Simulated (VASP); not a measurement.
# TiCo2 (P6/mmm) in VASP: further runs

TiCo2 is run at these levels: PBE; tasks: single point.

Program: VASP 6.6.1. These are calculated values, not measurements. Logs are shortened: lines on timing, memory, paths and dates and some standing lists are left out, and cuts for length are marked.

### Step 1. The cell of the first run

Symmetry: P6/mmm, No. 191, hexagonal system. Conventional cell: a = 3.955 Å, b = 3.955 Å, c = 2.760 Å, α = 90.00°, β = 90.00°, γ = 120.00°. Ti (site symmetry 6/mmm) has 12 Co at 2.67 Å and 2 Ti at 2.76 Å within 3.5 Å. Within 3.0 Å of Co (site symmetry -6m2) lie 5 Co at 2.28 to 2.76 Å and 6 Ti at 2.67 Å.

### Step 2. Single point, PBE, collinear spin, antiferromagnetic start

The input, INCAR:

```
SYSTEM = TiCo2
PREC = Accurate
ENCUT = 600
EDIFF = 1E-6
ISMEAR = 0
SIGMA = 0.1
LREAL = .FALSE.
LASPH = .TRUE.
NELM = 200
ALGO = Normal
ISIF = 2
LWAVE = .FALSE.
LCHARG = .FALSE.
ISPIN = 2
MAGMOM = 0 3 -3
LORBIT = 11
LMAXMIX = 4
GGA = PE
NBANDS = 34
GGA_COMPAT = .FALSE.
```

The input, KPOINTS:

```
regular mesh
0
G
  6 6 6
  0 0 0
```

The input, POSCAR:

```
TiCo2
1.0
    3.9549730174     -0.0000000033      0.0000000000
   -1.9774865058      3.4251071060      0.0000000000
    0.0000000000      0.0000000000      2.7595582612
Ti Co
1 2
Direct
    0.0000000000      0.0000000000      0.2803825516
    0.3333333333      0.6666666667      0.7803503153
    0.6666666667      0.3333333333      0.7803515331
```

Potentials or basis: VASP PAW PBE potentials, release 64 (Ti_sv, Co_sv).

Command:

```sh
cat potpaw_PBE.64/Ti_sv/POTCAR potpaw_PBE.64/Co_sv/POTCAR > POTCAR
mpirun -np 1 vasp_std > vasp.out
```

OUTCAR:

```text
SYSTEM = TiCo2
   PREC = Accurate
   ENCUT = 600
   EDIFF = 1E-6
   ISMEAR = 0
   LREAL = .FALSE.
   LASPH = .TRUE.
   NELM = 200
   ISIF = 2
   ISPIN = 2
   LORBIT = 11
   GGA = PE

 ion  position               nearest neighbor table
   1  0.000  0.000  0.280-   2 2.67   2 2.67   2 2.67   3 2.67   3 2.67   3 2.67   3 2.67   3 2.67
                             3 2.67   2 2.67   2 2.67   2 2.67
   2  0.333  0.667  0.780-   3 2.28   3 2.28   3 2.28   1 2.67   1 2.67   1 2.67   1 2.67   1 2.67
                             1 2.67
   3  0.667  0.333  0.780-   2 2.28   2 2.28   2 2.28   1 2.67   1 2.67   1 2.67   1 2.67   1 2.67
                             1 2.67

  LATTYP: Found a hexagonal cell.
 ALAT       =     3.9549730174
 C/A-ratio  =     0.6977438908

  Lattice vectors:

 A1 = (   3.9549730174,  -0.0000000033,   0.0000000000)
 A2 = (  -1.9774865058,   3.4251071060,   0.0000000000)
 A3 = (   0.0000000000,   0.0000000000,   2.7595582612)

Analysis of symmetry for initial positions (statically):
=====================================================================
 Subroutine PRICEL returns:
 Original cell was already a primitive cell.

 Routine SETGRP: Setting up the symmetry group for a
 hexagonal supercell.

 Subroutine GETGRP returns: Found 12 space group operations
 (whereof 12 operations were pure point group operations)
 out of a pool of 24 trial point group operations.

The static configuration has the point symmetry C_6v.

Analysis of symmetry for dynamics (positions and initial velocities):
=====================================================================
 Subroutine PRICEL returns:
 Original cell was already a primitive cell.

 Routine SETGRP: Setting up the symmetry group for a
 hexagonal supercell.

 Subroutine GETGRP returns: Found 12 space group operations
 (whereof 12 operations were pure point group operations)
 out of a pool of 24 trial point group operations.

The dynamic configuration has the point symmetry C_6v.

Analysis of structural, dynamic, and magnetic symmetry:
=====================================================================
 Subroutine PRICEL returns:
 Original cell was already a primitive cell.

 Routine SETGRP: Setting up the symmetry group for a
 hexagonal supercell.

 Subroutine GETGRP returns: Found 12 space group operations
 (whereof 12 operations were pure point group operations)
 out of a pool of 24 trial point group operations.

The overall configuration has the point symmetry C_6v.

 Subroutine INISYM returns: Found 12 space group operations
 (whereof 12 operations are pure point group operations),
 and found     1 'primitive' translations

----------------------------------------------------------------------------------------

                                     Primitive cell

  volume of cell :      37.3815

  direct lattice vectors                    reciprocal lattice vectors
     3.954973017 -0.000000003  0.000000000     0.252846226  0.145980836  0.000000000
    -1.977486506  3.425107106  0.000000000     0.000000000  0.291961673  0.000000000
     0.000000000  0.000000000  2.759558261     0.000000000  0.000000000  0.362376839

  length of vectors
     3.954973017  3.954973017  2.759558261     0.291961673  0.291961673  0.362376839

  position of ions in fractional coordinates (direct lattice)
     0.000000000  0.000000000  0.280382552
     0.333333333  0.666666667  0.780350315
     0.666666667  0.333333333  0.780351533

  ion indices of the primitive-cell ions
   primitive index   ion index
                 1           1
                 2           2
                 3           3

----------------------------------------------------------------------------------------

 KPOINTS: regular mesh

Automatic generation of k-mesh.
 Grid dimensions read from file:
 generate k-points for:    6    6    6

 Generating k-lattice:

  Cartesian coordinates                     Fractional coordinates (reciprocal lattice)
     0.042141038  0.024330139  0.000000000     0.166666667 -0.000000000  0.000000000
     0.000000000  0.048660279  0.000000000     0.000000000  0.166666667  0.000000000
     0.000000000  0.000000000  0.060396140     0.000000000  0.000000000  0.166666667

  Length of vectors
     0.048660279  0.048660279  0.060396140

  Shift w.r.t. Gamma in fractional coordinates (k-lattice)
     0.000000000  0.000000000  0.000000000

 Subroutine IBZKPT returns following result:
 ===========================================

 Found     28 irreducible k-points:

 Following reciprocal coordinates:
            Coordinates               Weight
  0.000000  0.000000  0.000000      1.000000
  0.166667  0.000000  0.000000      6.000000
  0.333333  0.000000  0.000000      6.000000
  0.500000  0.000000  0.000000      3.000000
  0.166667  0.166667  0.000000      6.000000
  0.333333  0.166667  0.000000     12.000000
[... 16 lines left out ...]
  0.166667  0.000000  0.500000      6.000000
  0.333333  0.000000  0.500000      6.000000
 [... further k-points ...]
   k-points           NKPTS =     28   k-points in BZ     NKDIM =     28   number of bands    NBANDS=     34
   number of dos      NEDOS =    301   number of ions     NIONS =      3
   total plane-waves  NPLWV =  24576
   dimension x,y,z NGX =    32 NGY =   32 NGZ =   24
   dimension x,y,z NGXF=    64 NGYF=   64 NGZF=   48
   ions per type =               1   2
   NGX,Y,Z   is equivalent  to a cutoff of  13.45, 13.45, 14.46 a.u.
   NGXF,Y,Z  is equivalent  to a cutoff of  26.90, 26.90, 28.92 a.u.
 SYSTEM =  TiCo2
   PREC   = accura    normal or accurate (medium, high low for compatibility)
   ISTART =      0    job   : 0-new  1-cont  2-samecut
   ICHARG =      2    charge: 1-file 2-atom 10-const
   ISPIN  =      2    spin polarized calculation?
   LNONCOLLINEAR =      F non collinear calculations
   LSORBIT =      F    spin-orbit coupling
   LASPH  =      T    aspherical Exc in radial PAW
   ENCUT  =  600.0 eV  44.10 Ry    6.64 a.u.   7.90  7.90  5.51*2*pi/ulx,y,z
   NELM   =    200;   NELMIN=  2; NELMDL= -5     # of ELM steps
   EDIFF  = 0.1E-05   stopping-criterion for ELM
   LREAL  =      F    real-space projection
   EDIFFG = 0.1E-04   stopping-criterion for IOM
   NSW    =      0    number of steps for IOM
   IBRION =     -1    ionic relax: 0-MD 1-quasi-New 2-CG
   NFREE  =      0    steps in history (QN), initial steepest desc. (CG)
   ISIF   =      2    stress and relaxation
   ISYM   =      2    0-nonsym 1-usesym 2-fastsym
   POTIM  = 0.5000    time-step for ionic-motion
   TEBEG  =    0.0;   TEEND  =   0.0 temperature during run
   PSTRESS=    0.0 pullay stress
   NELECT =      46.0000    total number of electrons
   NUPDOWN=      -1.0000    fix difference up-down
   EMIN   =  10.00;   EMAX   =-10.00  energy-range for DOS
   EFERMI =   0.00;   METHOD = LEGACY
   ISMEAR =     0;   SIGMA  =   0.10  broadening in eV -4-tet -1-fermi 0-gaus
   EFERMI_NEDOS =   21; number of points for ismear=-14 and -15
   IALGO  =     38    algorithm
   IMIX   =      4    mixing-type and parameters
     AMIX     =   0.40;   BMIX     =  1.00
     AMIX_MAG =   1.60;   BMIX_MAG =  1.00
  volume/ion in A,a.u.               =      12.46        84.09
  Fermi-wavevector in a.u.,A,eV,Ry     =   1.754318  3.315181 41.873728  3.077632
  Thomas-Fermi vector in A             =   2.824282
   LORBIT       =     11    0 simple, 1 ext, 2 COOP (PROOUT), +10 PAW based schemes
   GGA     = PE    functional components
   LHFCALC =     F    Hartree Fock is set to
   AEXX    =    0.0000 exact exchange contribution
   IVDW    =     0    specifies the selected vdW correction
   LEPSILON=     F    determine dielectric tensor
   LRPA    =     F    only Hartree local field effects (RPA)
 spin polarized calculation
 Gauss-broadening in eV      SIGMA  =   0.10
  energy-cutoff  :      600.00
  volume of cell :       37.38
 maximum number of plane-waves:      1265
 NGX is ok and might be reduce to    32
   NGX = 15   NGY = 15   NGZ = 11

 number of electron      45.9999974 magnetization      -0.0000000

 number of electron      45.9999974 magnetization       0.0000000

 Free energy of the ion-electron system (eV)
  ---------------------------------------------------
  ext. energy  EPLUGINS =         0.00000000
  ---------------------------------------------------
  free energy    TOTEN  =       -22.28266130 eV

  energy without entropy =      -22.26065929  energy(sigma->0) =      -22.27166030

 E-fermi :  10.8954     XC(G=0): -13.0886

 val. band max:       10.8886580474   @ k =   0.3333   0.1667   0.0000
 cond. band min:      10.9454808757   @ k =   0.1667   0.0000   0.0000
 fundamental gap:      0.0568228282
 Fermi energy:        10.8953779431

 spin component 1

 k-point     1 :       0.0000    0.0000    0.0000
  band No.  band energies     occupation
      1     -84.0052      1.00000
      2     -83.9241      1.00000
      3     -47.5209      1.00000
      4     -47.5209      1.00000
      5     -47.2498      1.00000
      6     -47.2498      1.00000
[... 26 lines left out ...]
     33      19.7850      0.00000
     34      22.3646      0.00000
[... 820 lines left out ...]
      4     -47.4692      1.00000
      5     -47.2922      1.00000
      6     -47.2284      1.00000
[... 26 lines left out ...]
     33      21.8941      0.00000
     34      22.3296      0.00000

 [... further k-points ...]

 spin component 2

 k-point     1 :       0.0000    0.0000    0.0000
  band No.  band energies     occupation
      1     -84.0052      1.00000
      2     -83.9241      1.00000
      3     -47.5209      1.00000
      4     -47.5209      1.00000
      5     -47.2498      1.00000
      6     -47.2498      1.00000
[... 26 lines left out ...]
     33      19.7850      0.00000
     34      22.3646      0.00000
[... 820 lines left out ...]
      4     -47.4692      1.00000
      5     -47.2922      1.00000
      6     -47.2284      1.00000
[... 26 lines left out ...]
     33      21.8940      0.00000
     34      22.3330      0.00000

 [... further k-points ...]
[... 5 lines left out ...]
  --------------------------------------------------------------------------------------
  -------------------------------------------------------------------------------------
  Total       -0.5283257     -0.5283257     -0.5281595     -0.0000000     -0.0000000      0.0000000
  in kB      -22.6441002    -22.6441002    -22.6369759     -0.0000000     -0.0000000      0.0000000
  external PRESSURE =     -22.6417254 kB  Pullay stress =       0.0000000 kB

 VOLUME and BASIS-vectors are now :
 -----------------------------------------------------------------------------
  energy-cutoff  :      600.00
  volume of cell :       37.38
      direct lattice vectors                 reciprocal lattice vectors
     3.954973017 -0.000000003  0.000000000     0.252846226  0.145980836  0.000000000
    -1.977486506  3.425107106  0.000000000     0.000000000  0.291961673  0.000000000
     0.000000000  0.000000000  2.759558261     0.000000000  0.000000000  0.362376839

 POSITION                                       TOTAL-FORCE (eV/Angst)
 -----------------------------------------------------------------------------------
      0.00000      0.00000      0.77373        -0.000000     -0.000000     -0.000250
      0.00000      2.28340      2.15342         0.000000      0.000000      0.000125
      1.97749      1.14170      2.15343        -0.000000     -0.000000      0.000125
 -----------------------------------------------------------------------------------
    total drift:                               -0.000000     -0.000000     -0.000427

  FREE ENERGIE OF THE ION-ELECTRON SYSTEM (eV)
  ---------------------------------------------------
  free  energy   TOTEN  =       -22.2826613004 eV

  energy  without entropy=      -22.2606592924  energy(sigma->0) =      -22.27166030

 total charge

# of ion       s       p       d       tot
------------------------------------------
    1        2.239   6.169   1.874  10.281
    2        2.273   6.107   6.755  15.135
    3        2.273   6.107   6.755  15.135
--------------------------------------------------
tot          6.786  18.384  15.383  40.552

 magnetization (x)

# of ion       s       p       d       tot
------------------------------------------
    1        0.000   0.000   0.000   0.000
    2        0.000   0.000   0.000   0.000
    3       -0.000  -0.000  -0.000  -0.000
--------------------------------------------------
tot          0.000   0.000   0.000   0.000
```

It took 39 s on 1 thread of Intel Xeon 6975P-C (Granite Rapids), shared host; peak memory 0.22 GiB.

What came out:

```
Free energy                                           : -22.2827 eV
Pressure                                              : -2.3 GPa
Band gap on the k mesh                                : zero (filled and empty bands overlap)
Net moment                                            : 0.00 μB per cell
Valence electrons inside the program's atomic spheres : Ti 10.28; Co 15.13
```

Caveat: the k points lie up to 0.38 Å⁻¹ apart; the starting moments collapsed, and a magnetic state may lie lower.

### Step 3. Single point, PBE

This run uses another cell than the first one, of 12.52 Å³/atom, 1.005 times its volume.

The input, INCAR:

```
SYSTEM = TiCo2
ALGO     = Normal         ! electronic algorithm
EDIFF    = 1E-6           ! SCF threshold, eV
ENCUT    = 600            ! plane-wave cutoff, eV
GGA      = PE             ! functional
GGA_COMPAT= .False.      
ISIF     = 2              ! what is computed and relaxed
ISMEAR   = 0              ! smearing method
LASPH    = .True.         ! aspherical terms in the spheres
LCHARG   = .False.        ! write CHGCAR
LREAL    = .False.        ! projectors in reciprocal space
LWAVE    = .False.        ! write WAVECAR
NBANDS   = 30             ! bands
NELM     = 120            ! most SCF steps
PREC     = Accurate       ! precision mode
SIGMA    = 0.1            ! smearing width, eV
```

The input, KPOINTS:

```
k-points
0
Gamma
  12 12 16
  0 0 0
```

The input, POSCAR:

```
TiCo2
1.0
    3.9349253187      0.0000000000      0.0000000000
   -1.9674626593      3.4077452880      0.0000000000
    0.0000000000      0.0000000000      2.8015197662
Ti Co
1 2
Direct
    0.0000000000      0.0000000000      0.0000000000
    0.3333333333      0.6666666667      0.5000000000
    0.6666666667      0.3333333333      0.5000000000
```

Potentials or basis: VASP PAW PBE potentials, release 64 (Ti_sv, Co_sv).

Command:

```sh
cat potpaw_PBE.64/Ti_sv/POTCAR potpaw_PBE.64/Co_sv/POTCAR > POTCAR
mpirun -np 1 vasp_std > vasp.out
```

It took 2.2 min on 1 thread of Intel Xeon 6975P-C (Granite Rapids), shared host; peak memory 0.32 GiB.

It converged, with:

* Free energy: -22.2693 eV
* Pressure: -2.2 GPa
* Band gap on the k mesh: zero (band 23 reaches 11.26 eV, above the bottom of band 24 at 10.54 eV)

Levels at points of the mesh, in eV from the Fermi level:
```tsv
k point	band 20	band 21	band 22	band 23	band 24	band 25	band 26	band 27
(0.00, 0.00, 0.00)	-1.41	-1.41	-0.63	-0.63	-0.11	-0.11	0.18	2.60
(0.50, 0.00, 0.00)	-1.30	-1.04	-0.75	-0.08	0.30	0.35	1.47	2.00
(0.00, 0.00, 0.50)	-1.84	-0.85	-0.85	0.41	1.01	1.95	1.95	2.49
(0.50, 0.00, 0.50)	-1.00	-0.72	-0.34	-0.15	0.23	0.37	1.49	1.77
```

Spin polarisation is off, so any magnetic state and its effect on volume and gap are missing.
